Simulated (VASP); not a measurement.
# SiC: single point with LDA

Crystal: SiC.

```
Si C
1.0
     0.00000    2.16449    2.16449
     2.16449    0.00000    2.16449
     2.16449    2.16449    0.00000
Si C
1 1
Direct
  0.99769 0.99769 0.99769
  0.75000 0.75000 0.75000
```

This cell differs from its parent crystal: atom 1 moved by [-0.01, -0.01, -0.01] A.

- Program: VASP 6.6.1
- Task: single point
- Functional: LDA
- Potentials or basis: VASP PAW LDA potentials, release 64 (Si, C)
- Cutoff: 600 eV
- k mesh: 8 × 8 × 8
- Occupations: gaussian, width 0.01 eV
- Spin: no spin polarisation
- Dipole correction: no
- Further INCAR settings: ALGO = Normal; EDIFF = 1e-06; NBANDS = 11

```json
{
 "Pressure": "0.3 GPa",
 "Largest force": "0.353 eV/Å",
 "Band gap on the k mesh": "1.24 eV (least direct gap 4.49 eV)"
}
```

Forces in eV/Å, atoms in the order of the input:
```
Si   0.204  0.204  0.204
C   -0.204 -0.204 -0.204
```

Stress tensor (GPa, compression positive):
```
0.30 0.72 0.72
0.72 0.30 0.72
0.72 0.72 0.30
```

Levels at points of the mesh, in eV from the valence-band top:
| k point | band 2 | band 3 | band 4 | band 5 | band 6 | band 7 |
| --- | --- | --- | --- | --- | --- | --- |
| (0.00, 0.00, 0.00) | -0.14 | 0.00 | 0.00 | 6.48 | 7.26 | 7.26 |
| (0.50, 0.00, 0.00) | -8.70 | -1.18 | -1.05 | 5.52 | 7.08 | 7.23 |
| (0.50, 0.50, 0.50) | -8.77 | -1.08 | -1.08 | 5.52 | 7.19 | 7.19 |
| (0.50, 0.50, 0.00) | -7.92 | -3.30 | -3.26 | 1.24 | 4.21 | 14.01 |

Run time: 10 s on 1 thread of Intel(R) Xeon(R) Processor (Emerald Rapids) (shared host), peak memory 0.13 GiB.

Caveat: the cell differs from its parent crystal (atom 1 moved by [-0.01, -0.01, -0.01] A). A k mesh can miss the band edges.
